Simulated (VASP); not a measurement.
# Ti6Ge (P4/mmm) in VASP: a series of runs

Ti6Ge is run at these levels: PBE; tasks: single point, relaxation of cell and atoms.

Everything below comes from runs of VASP 6.6.1. Logs are shortened: lines on timing, memory, paths and dates and some standing lists are left out, and cuts for length are marked.

## (1) The cell of the first run

It takes space group P4/mmm (No. 123, tetragonal). The conventional cell has a = 4.278 Å, b = 4.278 Å, c = 6.689 Å, α = 90.00°, β = 90.00°, γ = 90.00°. Ti (site symmetry 4/mmm) has 10 Ti at 2.81 to 3.34 Å and 4 Ge at 3.02 Å within 3.7 Å. Ti (site symmetry 4/mmm) has 10 Ti at 2.63 to 3.34 Å within 3.5 Å. Within 3.7 Å of Ti (site symmetry 2mm) lie 10 Ti at 2.63 to 3.64 Å and 2 Ge at 2.81 Å. Ge (site symmetry 4/mmm) has 12 Ti at 2.81 to 3.02 Å within 3.7 Å.

The cell was generated, and may not be a known phase.

## (2) Single point, PBE

File INCAR:

```
SYSTEM = Ti6Ge
PREC = Accurate
ENCUT = 620
EDIFF = 1E-6
ISMEAR = 0
SIGMA = 0.1
LREAL = .False.
LASPH = .True.
NELM = 300
ALGO = All
ISIF = 2
LWAVE = .False.
LCHARG = .False.
GGA = PE
NBANDS = 52
GGA_COMPAT = .False.
ISEARCH = 1
KPAR = 4
```

File KPOINTS:

```
Automatic mesh
0
Gamma
  8 8 6
  0 0 0
```

File POSCAR:

```
Ti6Ge
1.0
    4.2779022809      0.0000000000      0.0000000000
    0.0000000000      4.2779022809      0.0000000000
    0.0000000000      0.0000000000      6.6888324715
Ti Ge
6 1
Direct
    0.0000000000      0.0000000000      0.5000000000
    0.0000000000      0.0000000000      0.0000000000
    0.0000000000      0.5000000000      0.7718522121
    0.5000000000      0.0000000000      0.7718522121
    0.0000000000      0.5000000000      0.2281477879
    0.5000000000      0.0000000000      0.2281477879
    0.5000000000      0.5000000000      0.5000000000
```

Potentials or basis: VASP PAW PBE potentials, release 64 (Ti_sv, Ge_d).

Launch:

```bash
> cat potpaw_PBE.64/Ti_sv/POTCAR potpaw_PBE.64/Ge_d/POTCAR > POTCAR
> mpirun -np 4 vasp_std > vasp.out
```

OUTCAR:

```text
SYSTEM = Ti6Ge
   PREC = Accurate
   ENCUT = 620
   EDIFF = 1E-6
   ISMEAR = 0
   LREAL = .False.
   LASPH = .True.
   NELM = 300
   ISIF = 2
   GGA = PE

 ion  position               nearest neighbor table
   1  0.000  0.000  0.500-   3 2.81   4 2.81   5 2.81   6 2.81   3 2.81   5 2.81   4 2.81   6 2.81

   2  0.000  0.000  0.000-   3 2.63   4 2.63   5 2.63   6 2.63   3 2.63   5 2.63   4 2.63   6 2.63

   3  0.000  0.500  0.772-   2 2.63   2 2.63   7 2.81   1 2.81   1 2.81   7 2.81
   4  0.500  0.000  0.772-   2 2.63   2 2.63   7 2.81   7 2.81   1 2.81   1 2.81
   5  0.000  0.500  0.228-   2 2.63   2 2.63   7 2.81   1 2.81   1 2.81   7 2.81
   6  0.500  0.000  0.228-   2 2.63   2 2.63   7 2.81   7 2.81   1 2.81   1 2.81
   7  0.500  0.500  0.500-   3 2.81   4 2.81   5 2.81   6 2.81   4 2.81   6 2.81   3 2.81   5 2.81

  LATTYP: Found a simple tetragonal cell.
 ALAT       =     4.2779022809
 C/A-ratio  =     1.5635776678

  Lattice vectors:

 A1 = (   4.2779022809,   0.0000000000,   0.0000000000)
 A2 = (   0.0000000000,   4.2779022809,   0.0000000000)
 A3 = (   0.0000000000,   0.0000000000,   6.6888324715)

Analysis of symmetry for initial positions (statically):
=====================================================================
 Subroutine PRICEL returns:
 Original cell was already a primitive cell.

 Routine SETGRP: Setting up the symmetry group for a
 simple tetragonal supercell.

 Subroutine GETGRP returns: Found 16 space group operations
 (whereof 16 operations were pure point group operations)
 out of a pool of 16 trial point group operations.

The static configuration has the point symmetry D_4h.

Analysis of symmetry for dynamics (positions and initial velocities):
=====================================================================
 Subroutine PRICEL returns:
 Original cell was already a primitive cell.

 Routine SETGRP: Setting up the symmetry group for a
 simple tetragonal supercell.

 Subroutine GETGRP returns: Found 16 space group operations
 (whereof 16 operations were pure point group operations)
 out of a pool of 16 trial point group operations.

The dynamic configuration has the point symmetry D_4h.

 Subroutine INISYM returns: Found 16 space group operations
 (whereof 16 operations are pure point group operations),
 and found     1 'primitive' translations

----------------------------------------------------------------------------------------

                                     Primitive cell

  volume of cell :     122.4086

  direct lattice vectors                    reciprocal lattice vectors
     4.277902281  0.000000000  0.000000000     0.233759430  0.000000000  0.000000000
     0.000000000  4.277902281  0.000000000     0.000000000  0.233759430  0.000000000
     0.000000000  0.000000000  6.688832471     0.000000000  0.000000000  0.149502922

  length of vectors
     4.277902281  4.277902281  6.688832471     0.233759430  0.233759430  0.149502922

  position of ions in fractional coordinates (direct lattice)
     0.000000000  0.000000000  0.500000000
     0.000000000  0.000000000  0.000000000
     0.000000000  0.500000000  0.771852212
     0.500000000  0.000000000  0.771852212
     0.000000000  0.500000000  0.228147788
     0.500000000  0.000000000  0.228147788
     0.500000000  0.500000000  0.500000000

  ion indices of the primitive-cell ions
   primitive index   ion index
                 1           1
                 2           2
                 3           3
                 4           4
                 5           5
                 6           6
                 7           7

----------------------------------------------------------------------------------------

 KPOINTS: Automatic mesh

Automatic generation of k-mesh.
 Grid dimensions read from file:
 generate k-points for:    8    8    6

 Generating k-lattice:

  Cartesian coordinates                     Fractional coordinates (reciprocal lattice)
     0.029219929  0.000000000  0.000000000     0.125000000  0.000000000  0.000000000
     0.000000000  0.029219929  0.000000000     0.000000000  0.125000000  0.000000000
     0.000000000  0.000000000  0.024917154     0.000000000  0.000000000  0.166666667

  Length of vectors
     0.029219929  0.029219929  0.024917154

  Shift w.r.t. Gamma in fractional coordinates (k-lattice)
     0.000000000  0.000000000  0.000000000

 Subroutine IBZKPT returns following result:
 ===========================================

 Found     60 irreducible k-points:

 Following reciprocal coordinates:
            Coordinates               Weight
  0.000000  0.000000  0.000000      1.000000
  0.125000  0.000000  0.000000      4.000000
  0.250000  0.000000  0.000000      4.000000
  0.375000  0.000000  0.000000      4.000000
  0.500000  0.000000  0.000000      2.000000
  0.125000  0.125000  0.000000      4.000000
[... 16 lines left out ...]
  0.375000  0.125000  0.166667     16.000000
  0.500000  0.125000  0.166667      8.000000
 [... further k-points ...]
   k-points           NKPTS =     60   k-points in BZ     NKDIM =     60   number of bands    NBANDS=     52
   number of dos      NEDOS =    301   number of ions     NIONS =      7
   total plane-waves  NPLWV =  69984
   dimension x,y,z NGX =    36 NGY =   36 NGZ =   54
   dimension x,y,z NGXF=    72 NGYF=   72 NGZF=  108
   ions per type =               6   1
   NGX,Y,Z   is equivalent  to a cutoff of  13.99, 13.99, 13.42 a.u.
   NGXF,Y,Z  is equivalent  to a cutoff of  27.98, 27.98, 26.84 a.u.
 SYSTEM =  Ti6Ge
   PREC   = accura    normal or accurate (medium, high low for compatibility)
   ISTART =      0    job   : 0-new  1-cont  2-samecut
   ICHARG =      2    charge: 1-file 2-atom 10-const
   ISPIN  =      1    spin polarized calculation?
   LNONCOLLINEAR =      F non collinear calculations
   LSORBIT =      F    spin-orbit coupling
   LASPH  =      T    aspherical Exc in radial PAW
   ENCUT  =  620.0 eV  45.57 Ry    6.75 a.u.   8.69  8.69 13.58*2*pi/ulx,y,z
   NELM   =    300;   NELMIN=  2; NELMDL= -5     # of ELM steps
   EDIFF  = 0.1E-05   stopping-criterion for ELM
   LREAL  =      F    real-space projection
[... 7 lines left out ...]
   TEBEG  =    0.0;   TEEND  =   0.0 temperature during run
   PSTRESS=    0.0 pullay stress
   NELECT =      86.0000    total number of electrons
   NUPDOWN=      -1.0000    fix difference up-down
   EMIN   =  10.00;   EMAX   =-10.00  energy-range for DOS
   EFERMI =   0.00;   METHOD = LEGACY
   ISMEAR =     0;   SIGMA  =   0.10  broadening in eV -4-tet -1-fermi 0-gaus
   EFERMI_NEDOS =   21; number of points for ismear=-14 and -15
   IALGO  =     58    algorithm
   IMIX   =      4    mixing-type and parameters
     AMIX     =   0.40;   BMIX     =  1.00
     AMIX_MAG =   1.60;   BMIX_MAG =  1.00
  volume/ion in A,a.u.               =      17.49       118.01
  Fermi-wavevector in a.u.,A,eV,Ry     =   1.455360  2.750231 28.818111  2.118071
  Thomas-Fermi vector in A             =   2.572403
   LORBIT       =      0    0 simple, 1 ext, 2 COOP (PROOUT), +10 PAW based schemes
   GGA     = PE    functional components
   LHFCALC =     F    Hartree Fock is set to
   AEXX    =    0.0000 exact exchange contribution
   IVDW    =     0    specifies the selected vdW correction
   LEPSILON=     F    determine dielectric tensor
   LRPA    =     F    only Hartree local field effects (RPA)
 non-spin polarized calculation
 Gauss-broadening in eV      SIGMA  =   0.10
  energy-cutoff  :      620.00
  volume of cell :      122.41
 maximum number of plane-waves:      4319
 NGX is ok and might be reduce to    36

 number of electron      85.9999993 magnetization

 Free energy of the ion-electron system (eV)
  ---------------------------------------------------
  ext. energy  EPLUGINS =         0.00000000
  ---------------------------------------------------
  free energy    TOTEN  =       -50.94491989 eV

  energy without entropy =      -50.89705810  energy(sigma->0) =      -50.92098900

 E-fermi :   7.9843     XC(G=0): -11.3945

 val. band max:        7.9837341102   @ k =   0.5000   0.3750   0.1667
 cond. band min:       7.9883255706   @ k =   0.2500   0.1250   0.0000
 fundamental gap:      0.0045914604
 Fermi energy:         7.9843313021

 k-point     1 :       0.0000    0.0000    0.0000
  band No.  band energies     occupation
      1     -48.6878      2.00000
      2     -48.6077      2.00000
      3     -48.5682      2.00000
      4     -48.5642      2.00000
      5     -48.5556      2.00000
      6     -47.7799      2.00000
[... 44 lines left out ...]
     51      10.0326      0.00000
     52      10.2293      0.00000

 k-point     2 :       0.1250    0.0000    0.0000
  band No.  band energies     occupation
      1     -48.6837      2.00000
      2     -48.6057      2.00000
      3     -48.5705      2.00000
      4     -48.5648      2.00000
      5     -48.5575      2.00000
      6     -47.7813      2.00000
[... 44 lines left out ...]
     51      10.0061      0.00000
     52      10.3738      0.00000

 k-point     3 :       0.2500    0.0000    0.0000
  band No.  band energies     occupation
      1     -48.6727      2.00000
      2     -48.5999      2.00000
      3     -48.5782      2.00000
      4     -48.5651      2.00000
      5     -48.5631      2.00000
      6     -47.7846      2.00000
[... 44 lines left out ...]
     51       9.9285      0.00000
     52      10.0821      0.00000
[... 1046 lines left out ...]
 k-point    23 :       0.3750    0.1250    0.1667
  band No.  band energies     occupation
      1     -48.6534      2.00000
      2     -48.5968      2.00000
      3     -48.5868      2.00000
      4     -48.5746      2.00000
      5     -48.5627      2.00000
      6     -47.7895      2.00000
[... 44 lines left out ...]
     51       9.7972      0.00000
     52      10.2367      0.00000

 k-point    24 :       0.5000    0.1250    0.1667
  band No.  band energies     occupation
      1     -48.6466      2.00000
      2     -48.5943      2.00000
      3     -48.5878      2.00000
      4     -48.5816      2.00000
      5     -48.5628      2.00000
      6     -47.7909      2.00000
[... 44 lines left out ...]
     51       9.5447      0.00000
     52       9.7582      0.00000

 [... further k-points ...]

------------------------ aborting loop because EDIFF is reached ----------------------------------------

  FORCE on cell =-STRESS in cart. coord.  units (eV):
  Direction    XX          YY          ZZ          XY          YZ          ZX
  --------------------------------------------------------------------------------------
  -------------------------------------------------------------------------------------
  Total       -0.1544565     -0.1544565     -0.1419259      0.0000000      0.0000000      0.0000000
  in kB       -2.0216436     -2.0216436     -1.8576343      0.0000000      0.0000000      0.0000000
  external PRESSURE =      -1.9669738 kB  Pullay stress =       0.0000000 kB

 VOLUME and BASIS-vectors are now :
 -----------------------------------------------------------------------------
  energy-cutoff  :      620.00
  volume of cell :      122.41
      direct lattice vectors                 reciprocal lattice vectors
     4.277902281  0.000000000  0.000000000     0.233759430  0.000000000  0.000000000
     0.000000000  4.277902281  0.000000000     0.000000000  0.233759430  0.000000000
     0.000000000  0.000000000  6.688832471     0.000000000  0.000000000  0.149502922

 POSITION                                       TOTAL-FORCE (eV/Angst)
 -----------------------------------------------------------------------------------
      0.00000      0.00000      3.34442         0.000000      0.000000     -0.000000
      0.00000      0.00000      0.00000         0.000000      0.000000     -0.000000
      0.00000      2.13895      5.16279        -0.000000     -0.000000      0.010120
      2.13895      0.00000      5.16279         0.000000      0.000000      0.010120
      0.00000      2.13895      1.52604         0.000000      0.000000     -0.010120
      2.13895      0.00000      1.52604        -0.000000      0.000000     -0.010120
      2.13895      2.13895      3.34442         0.000000      0.000000     -0.000000
 -----------------------------------------------------------------------------------
    total drift:                                0.000000      0.000000      0.000000

  FREE ENERGIE OF THE ION-ELECTRON SYSTEM (eV)
  ---------------------------------------------------
  free  energy   TOTEN  =       -50.9449198948 eV

  energy  without entropy=      -50.8970538605  energy(sigma->0) =      -50.92098688
```

Wall time 7.4 min (4 MPI ranks of Intel Xeon Platinum 8259CL at 2.50GHz (Skylake/Cascade Lake), shared host); peak memory 0.92 GiB.

Results:

| Property | Result |
| --- | --- |
| Free energy | -50.9449 eV |
| Pressure | -0.2 GPa |
| Largest force | 0.010 eV/Å |
| Band gap on the k mesh | zero (bands 43 and 44 overlap by 0.51 eV) |

Forces on the atoms (eV/Å):
```
Ti   0.000  0.000  0.000
Ti   0.000  0.000  0.000
Ti   0.000  0.000  0.010
Ti   0.000  0.000  0.010
Ti   0.000  0.000 -0.010
Ti   0.000  0.000 -0.010
Ge   0.000  0.000  0.000
```

## (3) Relaxation of cell and atoms, PBE

This run uses another cell than the first one, of 18.13 Å³/atom.

File INCAR:

```
SYSTEM = Ti6Ge
PREC = Accurate ; ENCUT = 600
EDIFF = 1E-6 ; ISMEAR = 0
SIGMA = 0.2 ; LREAL = .FALSE.
LASPH = .TRUE. ; NELM = 100
ALGO = Normal ; ISIF = 3
LWAVE = .FALSE. ; LCHARG = .FALSE.
GGA = PE ; IBRION = 2
NSW = 36 ; EDIFFG = -0.08
```

File KPOINTS:

```
Automatic mesh
0
G
  3 3 4
  0 0 0
```

File POSCAR:

```
Ti6Ge
1.0
    5.6043868000      0.0000000000      0.0000000000
    0.0000000000      5.6043868000      0.0000000000
    0.0000000000      0.0000000000      4.0397850900
Ti Ge
6 1
Direct
    0.8135635500      0.8135635500      0.0000000000
    0.1864364500      0.1864364500      0.0000000000
    0.1864364500      0.8135635500      0.0000000000
    0.8135635500      0.1864364500      0.0000000000
    0.0000000000      0.5000000000      0.0000000000
    0.5000000000      0.0000000000      0.0000000000
    0.5000000000      0.5000000000      0.0000000000
```

Potentials or basis: VASP PAW PBE potentials, release 64 (Ti_sv, Ge_d).

Launch:

```bash
> cat potpaw_PBE.64/Ti_sv/POTCAR potpaw_PBE.64/Ge_d/POTCAR > POTCAR
> mpirun -np 1 vasp_std > vasp.out
```

It took 10 min on 1 thread of AMD EPYC 9R45 (Zen 5), shared host; peak memory 0.27 GiB.

The run converged. Its results:

| Item | Value |
| --- | --- |
| Free energy | -46.9320 eV |
| Relaxed volume | 18.61 Å³/atom |
| Relaxed cell | a = 6.909 Å, b = 6.909 Å, c = 2.729 Å, α = 90.00°, β = 90.00°, γ = 90.00° |
| Space group after relaxing (to 0.1 Å) | P4/mmm (No. 123) |
| Energy gained by relaxing | 1904.2 meV/atom |
| Ionic steps | 13 |
| Pressure after relaxing | 0.0 GPa |
| Largest force after relaxing | 0.067 eV/Å |
| Band gap on the k mesh | zero (bands 43 and 44 overlap by 0.36 eV) |

Forces on the atoms (eV/Å):
```
Ti   0.048  0.048  0.000
Ti  -0.048 -0.048  0.000
Ti  -0.048  0.048  0.000
Ti   0.048 -0.048  0.000
Ti   0.000  0.000  0.000
Ti   0.000  0.000  0.000
Ge   0.000  0.000  0.000
```

Step by step:
| step | energy change (eV) | largest force (eV/Å) | pressure (GPa) | volume (Å³) |
| --- | --- | --- | --- | --- |
| 1 | 0.0000 | 2.3119 | 40.13 | 126.89 |
| 2 | -7.2702 | 0.1501 | -13.76 | 217.74 |
| 3 | -9.5401 | 0.2948 | -6.16 | 176.47 |
| 4 | -11.2966 | 0.1490 | -6.42 | 158.54 |
| 5 | -10.5321 | 0.4179 | 28.27 | 104.23 |
| 6 | -12.9063 | 0.1980 | -3.39 | 139.73 |
| 7 | -13.0608 | 0.1692 | 7.48 | 119.89 |
| 8 | -13.2948 | 0.0137 | 0.97 | 129.15 |
| 9 | -13.2998 | 0.0343 | 1.55 | 128.07 |
| 10 | -13.2979 | 0.0516 | 2.13 | 127.09 |
| 11 | -13.3246 | 0.1046 | -0.27 | 130.55 |
| 12 | -13.3271 | 0.0930 | 0.26 | 129.74 |
| 13 | -13.3296 | 0.0673 | -0.01 | 130.25 |

Final structure:
```
Ti Ge
1.0
     6.90875    0.00000    0.00000
     0.00000    6.90875    0.00000
     0.00000    0.00000    2.72881
Ti Ge
6 1
Direct
  0.79951 0.79951 0.00000
  0.20049 0.20049 0.00000
  0.20049 0.79951 0.00000
  0.79951 0.20049 0.00000
  0.00000 0.50000 0.00000
  0.50000 0.00000 0.00000
  0.50000 0.50000 0.00000
```

Levels at points of the mesh, in eV from the Fermi level:
```tsv
k point	band 40	band 41	band 42	band 43	band 44	band 45	band 46	band 47
(0.00, 0.00, 0.00)	-1.24	-0.49	-0.32	-0.32	-0.20	-0.14	0.22	0.48
(0.00, 0.00, 0.50)	-0.79	-0.79	-0.22	0.10	0.51	0.74	0.74	0.74
```

Caveat: the k points lie up to 0.58 Å⁻¹ apart in the final cell; a cell axis changed by over 15 % at a fixed basis, so the end point is rough; the relaxation stopped at a loose force limit of 0.08 eV/Å, so its end isn't a converged minimum.

(Part 1 of 2 ends here.)

The gap in the log of VASP goes by the Fermi energy; the results here count the filled bands.